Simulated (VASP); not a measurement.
# ZrC (Fm-3m) in VASP: notebook

Runs on ZrC. Level: PBE. Tasks: single point.

Program: VASP 6.6.1. These are calculated values, not measurements. Logs are shortened: lines on timing, memory, paths and dates and some standing lists are left out, and cuts for length are marked.

### Step 1. The cell of the first run

Symmetry: Fm-3m, No. 225, cubic system. The conventional cell has a = 4.661 Å, b = 4.661 Å, c = 4.661 Å, α = 90.00°, β = 90.00°, γ = 90.00°. Within 3.1 Å of Zr (site symmetry m-3m) lie 6 C at 2.33 Å. Within 3.1 Å of C (site symmetry m-3m) lie 6 Zr at 2.33 Å.

### Step 2. Single point, PBE

Input file INCAR:

```
  PREC = Accurate
  ENCUT = 600
  EDIFF = 1E-6
  ISMEAR = 0
  SIGMA = 0.1
  LREAL = F
  LASPH = T
  NELM = 120
  ALGO = Normal
  ISIF = 2
  LWAVE = F
  LCHARG = T
  GGA = PE
  LELF = T
  LVHAR = T
  NBANDS = 15
  GGA_COMPAT = F
```

Input file KPOINTS:

```
regular mesh
0
Gamma
  20 20 20
```

Input file POSCAR:

```
ZrC
1.0
    0.0000000000      2.3306141876      2.3306141876
    2.3306141876      0.0000000000      2.3306141876
    2.3306141876      2.3306141876      0.0000000000
Zr C
1 1
Direct
    0.5000000000      0.5000000000      0.5000000000
    0.0000000000      0.0000000000      0.0000000000
```

Potentials or basis: VASP PAW PBE potentials, release 64 (Zr_sv, C).

On the command line:

```console
cat potpaw_PBE.64/Zr_sv/POTCAR potpaw_PBE.64/C/POTCAR > POTCAR
mpirun -np 1 vasp_std > vasp.out
```

OUTCAR:

```text
PREC = Accurate
   ENCUT = 600
   EDIFF = 1E-6
   ISMEAR = 0
   LREAL = F
   LASPH = T
   NELM = 120
   ISIF = 2
   GGA = PE

 ion  position               nearest neighbor table
   1  0.500  0.500  0.500-   2 2.33   2 2.33   2 2.33   2 2.33   2 2.33   2 2.33
   2  0.000  0.000  0.000-   1 2.33   1 2.33   1 2.33   1 2.33   1 2.33   1 2.33

  LATTYP: Found a face centered cubic cell.
 ALAT       =     4.6612283752

  Lattice vectors:

 A1 = (   0.0000000000,   2.3306141876,   2.3306141876)
 A2 = (   2.3306141876,   0.0000000000,   2.3306141876)
 A3 = (   2.3306141876,   2.3306141876,   0.0000000000)

Analysis of symmetry for initial positions (statically):
=====================================================================
 Subroutine PRICEL returns:
 Original cell was already a primitive cell.

 Routine SETGRP: Setting up the symmetry group for a
 face centered cubic supercell.

 Subroutine GETGRP returns: Found 48 space group operations
 (whereof 48 operations were pure point group operations)
 out of a pool of 48 trial point group operations.

The static configuration has the point symmetry O_h .

Analysis of symmetry for dynamics (positions and initial velocities):
=====================================================================
 Subroutine PRICEL returns:
 Original cell was already a primitive cell.

 Routine SETGRP: Setting up the symmetry group for a
 face centered cubic supercell.

 Subroutine GETGRP returns: Found 48 space group operations
 (whereof 48 operations were pure point group operations)
 out of a pool of 48 trial point group operations.

The dynamic configuration has the point symmetry O_h .

 Subroutine INISYM returns: Found 48 space group operations
 (whereof 48 operations are pure point group operations),
 and found     1 'primitive' translations

----------------------------------------------------------------------------------------

                                     Primitive cell

  volume of cell :      25.3187

  direct lattice vectors                    reciprocal lattice vectors
     0.000000000  2.330614188  2.330614188    -0.214535723  0.214535723  0.214535723
     2.330614188  0.000000000  2.330614188     0.214535723 -0.214535723  0.214535723
     2.330614188  2.330614188  0.000000000     0.214535723  0.214535723 -0.214535723

  length of vectors
     3.295986193  3.295986193  3.295986193     0.371586772  0.371586772  0.371586772

  position of ions in fractional coordinates (direct lattice)
     0.500000000  0.500000000  0.500000000
     0.000000000  0.000000000  0.000000000

  ion indices of the primitive-cell ions
   primitive index   ion index
[... 87 lines left out ...]
   EMIN   =  10.00;   EMAX   =-10.00  energy-range for DOS
   EFERMI =   0.00;   METHOD = LEGACY
   ISMEAR =     0;   SIGMA  =   0.10  broadening in eV -4-tet -1-fermi 0-gaus
   EFERMI_NEDOS =   21; number of points for ismear=-14 and -15
   IALGO  =     38    algorithm
   IMIX   =      4    mixing-type and parameters
     AMIX     =   0.40;   BMIX     =  1.00
     AMIX_MAG =   1.60;   BMIX_MAG =  1.00
  volume/ion in A,a.u.               =      12.66        85.43
  Fermi-wavevector in a.u.,A,eV,Ry     =   1.404865  2.654809 26.853061  1.973644
  Thomas-Fermi vector in A             =   2.527383
   LORBIT       =      0    0 simple, 1 ext, 2 COOP (PROOUT), +10 PAW based schemes
   GGA     = PE    functional components
   LHFCALC =     F    Hartree Fock is set to
   AEXX    =    0.0000 exact exchange contribution
   IVDW    =     0    specifies the selected vdW correction
   LEPSILON=     F    determine dielectric tensor
   LRPA    =     F    only Hartree local field effects (RPA)
 non-spin polarized calculation
 Gauss-broadening in eV      SIGMA  =   0.10
  energy-cutoff  :      600.00
  volume of cell :       25.32
 maximum number of plane-waves:       875
   NGX = 13   NGY = 13   NGZ = 13

 number of electron      16.0000000 magnetization

 Free energy of the ion-electron system (eV)
  ---------------------------------------------------
  ext. energy  EPLUGINS =         0.00000000
  ---------------------------------------------------
  free energy    TOTEN  =       -19.44487709 eV

  energy without entropy =      -19.44343842  energy(sigma->0) =      -19.44415775

 E-fermi :   9.9265     XC(G=0): -12.2580

 val. band max:        9.8621399023   @ k =   0.4000   0.3500   0.0000
 cond. band min:       9.9358761751   @ k =   0.1000   0.0500   0.0000
 fundamental gap:      0.0737362729
 Fermi energy:         9.9265201847

 k-point     1 :       0.0000    0.0000    0.0000
  band No.  band energies     occupation
      1     -38.1047      2.00000
      2     -15.7979      2.00000
      3     -15.7979      2.00000
      4     -15.7979      2.00000
      5      -1.4903      2.00000
      6      10.8452      0.00000
      7      10.8452      0.00000
      8      10.8452      0.00000
      9      11.0069      0.00000
     10      11.0069      0.00000
     11      11.0069      0.00000
     12      12.7898      0.00000
     13      12.7898      0.00000
     14      17.5022      0.00000
[... 401 lines left out ...]
      2     -16.5822      2.00000
      3     -15.8959      2.00000
      4     -15.8619      2.00000
      5       0.9178      2.00000
      6       5.4829      2.00000
      7       7.1693      2.00000
      8       7.3546      2.00000
      9      13.4997      0.00000
     10      13.5394      0.00000
     11      14.3555      0.00000
     12      18.2388      0.00000
     13      18.7600      0.00000
     14      19.4931      0.00000
     15      24.4500      0.00000

 [... further k-points ...]

------------------------ aborting loop because EDIFF is reached ----------------------------------------

  FORCE on cell =-STRESS in cart. coord.  units (eV):
  Direction    XX          YY          ZZ          XY          YZ          ZX
  --------------------------------------------------------------------------------------
  -------------------------------------------------------------------------------------
  Total        1.1664233      1.1664233      1.1664233      0.0000000      0.0000000      0.0000000
  in kB       73.8117709     73.8117709     73.8117709      0.0000000      0.0000000      0.0000000
  external PRESSURE =      73.8117709 kB  Pullay stress =       0.0000000 kB

 VOLUME and BASIS-vectors are now :
 -----------------------------------------------------------------------------
  energy-cutoff  :      600.00
  volume of cell :       25.32
      direct lattice vectors                 reciprocal lattice vectors
     0.000000000  2.330614188  2.330614188    -0.214535723  0.214535723  0.214535723
     2.330614188  0.000000000  2.330614188     0.214535723 -0.214535723  0.214535723
     2.330614188  2.330614188  0.000000000     0.214535723  0.214535723 -0.214535723

 POSITION                                       TOTAL-FORCE (eV/Angst)
 -----------------------------------------------------------------------------------
      2.33061      2.33061      2.33061        -0.000000     -0.000000     -0.000000
      0.00000      0.00000      0.00000         0.000000      0.000000      0.000000
 -----------------------------------------------------------------------------------
    total drift:                                0.000000      0.000000      0.000000

  FREE ENERGIE OF THE ION-ELECTRON SYSTEM (eV)
  ---------------------------------------------------
  free  energy   TOTEN  =       -19.4448770891 eV

  energy  without entropy=      -19.4434384168  energy(sigma->0) =      -19.44415775
```

OSZICAR:

```text
N       E                     dE             d eps       ncg     rms          rms(c)
DAV:   1     0.110344107505E+03    0.11034E+03   -0.93075E+03  7680   0.120E+03
DAV:   2    -0.162697267706E+02   -0.12661E+03   -0.11820E+03  9794   0.305E+02
DAV:   3    -0.227251694931E+02   -0.64554E+01   -0.64119E+01 12627   0.590E+01
DAV:   4    -0.228777828405E+02   -0.15261E+00   -0.15253E+00  9354   0.633E+00
DAV:   5    -0.228794006712E+02   -0.16178E-02   -0.16178E-02 10168   0.587E-01    0.214E+01
DAV:   6    -0.195439048245E+02    0.33355E+01   -0.62433E+00  9006   0.228E+01    0.750E+00
DAV:   7    -0.194576171096E+02    0.86288E-01   -0.59609E-01  8924   0.586E+00    0.655E+00
DAV:   8    -0.194813003755E+02   -0.23683E-01   -0.31090E-01  9362   0.439E+00    0.536E+00
DAV:   9    -0.194463566550E+02    0.34944E-01   -0.55717E-02  8527   0.173E+00    0.109E+00
DAV:  10    -0.194448915955E+02    0.14651E-02   -0.68837E-03 10060   0.668E-01    0.113E-01
DAV:  11    -0.194448852727E+02    0.63228E-05   -0.19814E-04  8597   0.134E-01    0.555E-02
DAV:  12    -0.194448788757E+02    0.63970E-05   -0.39178E-06  9937   0.176E-02    0.162E-02
DAV:  13    -0.194448771738E+02    0.17019E-05   -0.18871E-06  9234   0.933E-03    0.198E-03
DAV:  14    -0.194448770891E+02    0.84626E-07   -0.54701E-08  5086   0.170E-03
   1 F= -.19444877E+02 E0= -.19444158E+02  d E =-.143867E-02
```

stdout:

```text
POSCAR found type information on POSCAR ZrC
 POSCAR found :  2 types and       2 ions
 scaLAPACK will be used
 LDA part: xc-table for (Slater+PW92), standard interpolation
 POSCAR, INCAR and KPOINTS ok, starting setup
 FFT: planning ... GRIDC
 FFT: planning ... GRID_SOFT
 FFT: planning ... GRID
 WAVECAR not read
 entering main loop
```

Wall time 5.8 min (1 thread of Intel Xeon 8259CL, shared host); peak memory 0.22 GiB.

What came out:

```
Free energy            : -19.4449 eV
Pressure               : 7.4 GPa
Band gap on the k mesh : zero (bands 8 and 9 overlap by 1.32 eV)
```

Caveat: the cell stands under pressure.

### Step 3. Single point, PBE

This run uses another cell than the first one, of 13.44 Å³/atom.

Input file INCAR:

```
ALGO = Normal ; EDIFF = 1E-6
ENCUT = 600 ; GGA = PE
GGA_COMPAT = F ; ISIF = 2
ISMEAR = 0 ; LASPH = T
LCHARG = F ; LREAL = F
LWAVE = F ; NBANDS = 15
NELM = 120 ; PREC = Accurate
SIGMA = 0.1
```

Input file KPOINTS:

```
k-points
0
Gamma
  20 20 20
```

Input file POSCAR:

```
ZrC
1.0
    0.0000000000      2.3777099912      2.3777099912
    2.3777099912      0.0000000000      2.3777099912
    2.3777099912      2.3777099912      0.0000000000
Zr C
1 1
Direct
    0.5000000000      0.5000000000      0.5000000000
    0.0000000000      0.0000000000      0.0000000000
```

Potentials or basis: VASP PAW PBE potentials, release 64 (Zr_sv, C).

On the command line:

```console
cat potpaw_PBE.64/Zr_sv/POTCAR potpaw_PBE.64/C/POTCAR > POTCAR
mpirun -np 1 vasp_std > vasp.out
```

It took 6 min on 1 thread of Intel Xeon 8259CL, shared host; peak memory 0.23 GiB.

Results (log left out):

```yaml
Free_energy: -19.4495 eV
Pressure: -6.0 GPa
Band_gap_on_the_k_mesh: zero (bands 8 and 9 overlap by 1.29 eV)
```

Levels at points of the mesh, in eV from the Fermi level:
```tsv
k point	band 4	band 5	band 6	band 7	band 8	band 9	band 10	band 11	band 12	band 13
(0.00, 0.00, 0.00)	-25.99	-11.20	0.91	0.91	0.91	1.06	1.06	1.06	2.70	2.70
(0.50, 0.00, 0.00)	-26.06	-8.29	-5.18	-2.83	-2.83	4.30	4.30	5.10	6.36	9.71
(0.50, 0.50, 0.00)	-26.24	-10.02	-2.12	-1.67	0.01	0.01	4.25	5.40	5.40	7.54
```

Caveat: the cell stands under tension.

The gap in the log of VASP goes by the Fermi energy; the results here count the filled bands.